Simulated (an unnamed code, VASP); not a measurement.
One calculation of Ti2SiSe2, two programs

```
CELL_PARAMETERS angstrom
7.39464 0.00000 0.00000
0.00000 7.39464 0.00000
0.00000 0.00000 3.14329
ATOMIC_POSITIONS crystal
Ti 0.84458 0.34458 0.50000
Ti 0.65542 0.84458 0.50000
Ti 0.34458 0.15542 0.50000
Ti 0.15542 0.65542 0.50000
Si 0.00000 0.00000 0.00000
Si 0.50000 0.50000 0.00000
Se 0.13995 0.36005 0.00000
Se 0.36005 0.86005 0.00000
Se 0.63995 0.13995 0.00000
Se 0.86005 0.63995 0.00000
```

Change from the starting cell: species swapped into the Er2InPd2 type (P4/mbm, No. 127).

Alike in both runs: functional PBE; k mesh 2 × 2 × 6; occupations gaussian, width 0.1 eV; collinear spin.

The unnamed code relaxed the structure, and its values are those at the end. VASP's run is a single point on that final structure, the one shown.

```csv
,VASP,unnamed code
version,VASP 6.6.1,unnamed code
potentials or method,"VASP PAW PBE potentials, release 64 (Ti_sv, Si, Se)","scalar-relativistic, plane waves, PAW"
plane-wave cutoff (eV),520,420
valence electrons in the cell,80,120
```

VASP gave:

```
gap on the k mesh at the Fermi level (eV) : none
pressure (GPa)                            : 0.1
rms of the force components (eV/Å)        : 0.005
net moment per atom (μB)                  : 0.00
```

**Question.** Which values does the unnamed code return?

**Answer.** gap on the k mesh at the Fermi level (eV): none; pressure (GPa): 0.0; rms of the force components (eV/Å): 0.005; net moment per atom (μB): 0.00.

A gap of «none» marks a metal or a gap that the smearing closes. With one functional, cell and mesh, what is left measures potentials, basis and numerics. VASP's potentials hold 80 valence electrons a cell and the unnamed code's 120, so a difference there can come from the potentials and not from the codes. The unnamed code's warnings: seeded moment not kept.

The k mesh is coarse, so the values compare programs but aren't converged.

Cost of the runs:

|  | unnamed code | VASP |
| --- | --- | --- |
| wall time | 9.5 min | not given |
| run on | 1 thread | 1 core |
| processor | Intel Xeon at 2.5 GHz (Skylake/Cascade Lake) | Intel Xeon 6975P-C (Granite Rapids) |
| launch command | `dft run input.yaml --threads 1 --pin off --max-ram 2560MiB --backend cpu --events-out ev --progress --plain --runs-dir out` | `mpirun -np 1 vasp_std > vasp.out` |

Each time is that of a single run on a shared host, so it is rough. The unnamed code's time covers its whole relaxation, of 7 steps. The unnamed code was a development build. These times show the scale of the cost.
